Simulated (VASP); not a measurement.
LaSi2Ir2:

```
Si La Ir
1.0
    -0.00594    4.38008    0.00312
     4.38158   -0.00594    0.00030
     2.18748    2.18345   -5.07023
Si La Ir
2 1 2
Direct
  0.38331 0.37307 0.24489
  0.63033 0.59137 0.75995
  0.96700 0.99167 0.00685
  0.76492 0.25368 0.54128
  0.22333 0.75255 0.52500
```

Base run:

```yaml
Program: VASP 6.6.1
Functional: PBE
Potentials_or_basis: VASP PAW PBE potentials, release 64 (Si, La, Ir)
Cutoff: 500 eV
k_mesh: 5 × 5 × 4
Occupations: tetrahedron
Spin: no spin polarisation
```

Its results: band gap on the k mesh zero (an odd number of electrons rules out a gap without spin polarisation); pressure -9.9 GPa; largest force 2.854 eV/Å.

The run is repeated on the same cell with these changes: functional from PBE to revPBE; dispersion from none to D3(BJ). What comes out?

Band gap on the k mesh zero (an odd number of electrons rules out a gap without spin polarisation); pressure -15.9 GPa; largest force 2.900 eV/Å.

Several settings changed at once.

Caveats: spin-orbit coupling is left out, which moves the levels of the heavy elements; tetrahedron occupations give inexact forces and stress in metals; the stress differs along the axes, from -14 to -4 GPa (at least some runs); forces of over 1 eV/Å act on the atoms, so gaps and moduli don't describe the material at rest (at least some runs); three body term missing (at least some runs); the stress differs along the axes, from -20 to -10 GPa (at least some runs); the PAW data sets were made with another functional, which shifts forces and pressure a little (at least some runs).

Wall-clock times with 5 atoms in the input: PBE single point, 1.8 min; revPBE+D3(BJ) single point, 1.9 min. They ran on one MPI rank of Intel Xeon Platinum 8259CL (Skylake/Cascade Lake). Launch command: `mpirun -np 1 vasp_std > vasp.out`. Each time covers all that its run computed. The hosts were shared with other jobs, which can slow a run.
